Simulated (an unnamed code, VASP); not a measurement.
# CoGe3Pd: VASP beside the unnamed code

INCAR

```
ALGO = Normal
EDIFF = 1E-6
EDIFFG = -0.04
ENCUT = 600
GGA = PE
IBRION = 2
ISIF = 3
ISMEAR = 0
ISPIN = 2
LASPH = True
LCHARG = False
LMAXMIX = 4
LORBIT = 11
LREAL = False
LWAVE = False
MAGMOM = 3 0 0 0 0
NELM = 150
NSW = 90
PREC = Accurate
SIGMA = 0.1
```

KPOINTS

```
k-points
0
Gamma
  4 4 4
```

The input POSCAR:

```
CoGe3Pd
1.0
    4.6562461500      0.0000000000      0.0000000000
    0.0000000000      4.6562461500      0.0000000000
    0.0000000000      0.0000000000      4.2275761300
Co Ge Pd
1 3 1
Direct
    0.0000000000      0.0000000000      0.5000000000
    0.0000000000      0.5000000000      0.0000000000
    0.5000000000      0.0000000000      0.0000000000
    0.5000000000      0.5000000000      0.5000000000
    0.0000000000      0.0000000000      0.0000000000
```

Input for the unnamed code:

```yaml
crystal:
  lattice:
    - [4.65624615, 0.0, 0.0]
    - [0.0, 4.65624615, 0.0]
    - [0.0, 0.0, 4.22757613]
  atoms:
    - { symbol: Co, position: [0.0, 0.0, 0.5], spin: 3.0 }
    - { symbol: Ge, position: [0.0, 0.5, 0.0] }
    - { symbol: Ge, position: [0.5, 0.0, 0.0] }
    - { symbol: Ge, position: [0.5, 0.5, 0.5] }
    - { symbol: Pd, position: [0.0, 0.0, 0.0] }
basis:
  ecutwfc: 420
kpoints:
  mp_grid: { grid: [4, 4, 4] }
hamiltonian:
  xc: pbe
scf:
  occupations: { method: gaussian, width: 0.1 }
  lower_state_search: "off"
output:
  forces: true
  stress: true
  eigenvalues: true
  populations: true
magnetization:
  spin_polarized: true
relax:
  adjacent_minimum: "off"
  f_tol: 0.04
  max_steps: 70
  cell: { stress_tol: 0.4 }
```

Alike in both runs: task relaxation of cell and atoms; functional PBE; k mesh 4 × 4 × 4; occupations gaussian, width 0.1 eV; collinear spin.

|  | VASP | unnamed code |
| --- | --- | --- |
| version | VASP 6.6.1 | unnamed code |
| potentials or method | VASP PAW PBE potentials, release 64 (Co, Ge_d, Pd), cutoff 600 eV | scalar-relativistic, plane waves, PAW |
| valence electrons in the cell | 61 | 77 |

The unnamed code gave:

- gap on the k mesh at the Fermi level, each at its own relaxed structure (eV): none
- net moment per atom (μB): 0.41
- size of the moment on the site where the two differ most (μB): 0.07
- relaxed volume (Å³/atom): 21.30
- relaxed length of the cell vector where the two differ most in proportion (Å): 4.696

What did VASP give for the same quantities?

gap on the k mesh at the Fermi level, each at its own relaxed structure (eV): none; net moment per atom (μB): 0.40; size of the moment on the site where the two differ most (μB): 0.05; relaxed volume (Å³/atom): 21.32; relaxed length of the cell vector where the two differ most in proportion (Å): 4.700.

Site moments also hang on the region over which each program counts them. A gap of «none» marks a metal or a gap that the smearing closes. VASP's potentials hold 61 valence electrons a cell and the unnamed code's 77, so a difference there can come from the potentials and not from the codes.

The k mesh is coarse, so the values compare programs but aren't converged. Noted on VASP's run: the volume moved by over 15 %.

Run times:

|  | VASP | unnamed code |
| --- | --- | --- |
| wall time | not given | 107 s |
| run on | 1 core | 1 thread |
| processor | Intel Xeon 6975P-C (Granite Rapids) | Intel Xeon at 2.7 GHz |
| launch command | `mpirun -np 1 vasp_std > vasp.out` | `dft run input.yaml --threads 1 --pin off --max-ram 2560MiB --backend cpu --events-out ev --progress --plain --runs-dir out` |

Each run was timed once on a shared host, so it is rough. The unnamed code's time covers its whole relaxation, of 8 steps. The unnamed code was a development build.
